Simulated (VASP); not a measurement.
Set up this calculation in VASP 6.6.1, as the native input.

* Task: single point
* Functional: PBE
* Dispersion: D3(BJ)
* Potentials or basis: VASP PAW PBE potentials, release 64 (Be)
* Cutoff: 600 eV
* k mesh: 21 × 21 × 12
* Occupations: gaussian, width 0.1 eV
* Spin: no spin polarisation
* Dipole correction: no
* Further INCAR settings: ALGO = Normal; EDIFF = 1e-06; NBANDS = 9

The structure of Be lies in POSCAR:

```
Be
1.0
    2.2143232024      0.0000000000      0.0000000000
   -1.1071616012      1.9176601454      0.0000000000
    0.0000000000      0.0000000000      3.4999342394
Be
2
Direct
    0.3333333333      0.6666666667      0.7500000000
    0.6666666667      0.3333333333      0.2500000000
```

These files were run (other wordings do the same):

INCAR

```
SYSTEM = Be
ALGO = Normal
EDIFF = 1E-6
ENCUT = 600
GGA = PE
GGA_COMPAT = .FALSE.
ISIF = 2
ISMEAR = 0
IVDW = 12
LASPH = .TRUE.
LCHARG = .TRUE.
LELF = .TRUE.
LREAL = .FALSE.
LVHAR = .TRUE.
LWAVE = .FALSE.
NBANDS = 9
NELM = 120
PREC = Accurate
SIGMA = 0.1
```

KPOINTS

```
k-points
0
G
  21 21 12
  0 0 0
```

Potentials or basis: VASP PAW PBE potentials, release 64 (Be).

The run is started by

```console
$ cat potpaw_PBE.64/Be/POTCAR > POTCAR
$ mpirun -np 1 vasp_std > vasp.out
```

Results of the run:

The pressure is 0.2 GPa and the band gap on the k mesh is zero (bands 2 and 3 overlap by 2.15 eV). The dispersion energy per atom is -0.379 eV.

Wall time 31 s on 1 thread of Intel Xeon 8481C (shared host), peak memory 0.17 GiB.
